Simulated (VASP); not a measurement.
Sn, 1 atom in the cell. The structure is cubic, space group Im-3m (No. 229). Conventional cell: a = 3.703 Å, b = 3.703 Å, c = 3.703 Å, α = 90.00°, β = 90.00°, γ = 90.00°. Sn (site symmetry m-3m) has 14 Sn at 3.21 to 3.70 Å within 4.2 Å. This isn't the form of Sn at room conditions, which is tetragonal (white tin).

```yaml
Program: VASP 6.6.1
Task: single point
Functional: LDA
Potentials_or_basis: VASP PAW LDA potentials, release 64 (Sn_d)
Cutoff: 500 eV
k_mesh: 12 × 12 × 12
Occupations: fermi-dirac, width 0.1 eV
Spin: no spin polarisation
Dipole_correction: no
Further_INCAR_settings: ALGO = Normal; EDIFF = 1e-06; NBANDS = 13
```

Potentials or basis: VASP PAW LDA potentials, release 64 (Sn_d).

Command:

```sh
$ cat potpaw_LDA.64/Sn_d/POTCAR > POTCAR
$ mpirun -np 1 vasp_std > vasp.out
```

Hardware: 1 thread of Intel Xeon 8481C, on a shared host.

**Question.** Estimate the wall time of this run.

**Answer.** Run time: 10 s on 1 thread of Intel Xeon 8481C (shared host), peak memory 0.14 GiB. Counts: scf iterations 10, k points 72.
